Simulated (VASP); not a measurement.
Set up this calculation in VASP 6.6.1, as the native input.

* Task: relaxation of cell and atoms
* Functional: LDA
* Potentials or basis: VASP PAW LDA potentials, release 64 (Sn_d, Se)
* Cutoff: 500 eV
* k mesh: 8 × 8 × 8
* Occupations: gaussian, width 0.01 eV
* Spin: no spin polarisation
* Target pressure: 3 GPa
* Dipole correction: no
* Further INCAR settings: ALGO = Normal; EDIFF = 1e-07; IBRION = 2; EDIFFG = -0.001; NSW = 80; ISIF = 3

The structure of SnSe lies in POSCAR:

```
SnSe
1.0
    0.0000000000      2.9462619182      2.9462619182
    2.9462619182      0.0000000000      2.9462619182
    2.9462619182      2.9462619182      0.0000000000
Sn Se
1 1
Direct
    0.0000000000      0.0000000000      0.0000000000
    0.5000000000      0.5000000000      0.5000000000
```

The input as run:

INCAR

```
SYSTEM = SnSe
  PREC = Accurate
  ENCUT = 500
  EDIFF = 1E-7
  ISMEAR = 0
  SIGMA = 0.01
  LREAL = .FALSE.
  LASPH = .TRUE.
  NELM = 120
  ALGO = Normal
  ISIF = 3
  LWAVE = .FALSE.
  LCHARG = .FALSE.
  IBRION = 2
  NSW = 80
  EDIFFG = -0.001
  PSTRESS = 30.0
  GGA_COMPAT = .FALSE.
  NELMIN = 4
```

KPOINTS

```
Automatic mesh
0
G
  8 8 8
  0 0 0
```

Potentials or basis: VASP PAW LDA potentials, release 64 (Sn_d, Se).

Command:

```bash
$ cat potpaw_LDA.64/Sn_d/POTCAR potpaw_LDA.64/Se/POTCAR > POTCAR
$ mpirun -np 1 vasp_std > vasp.out
```

Results of the run:

```json
{"Relaxed volume": "24.50 Å³/atom", "Relaxed cell": "a = 4.107 Å, b = 4.107 Å, c = 4.107 Å, α = 60.00°, β = 60.00°, γ = 60.00°", "Space group after relaxing (to 0.1 Å)": "Fm-3m (No. 225)", "Energy change on relaxing (the run minimises the enthalpy)": "+10.1 meV/atom", "Ionic steps": "6", "Pressure after relaxing": "3.0 GPa", "Band gap on the k mesh": "0.70 eV (least direct gap 0.89 eV)"}
```

Caveat: the cell is relaxed towards a set pressure, so the run minimises the enthalpy, not the energy; semilocal functionals underestimate gaps, and a narrow one can read as zero; spin-orbit coupling is left out, which moves the levels of the heavy elements.

Wall time 46 s on 1 thread of Intel Xeon 8481C, with other jobs on the host, peak memory 0.16 GiB.
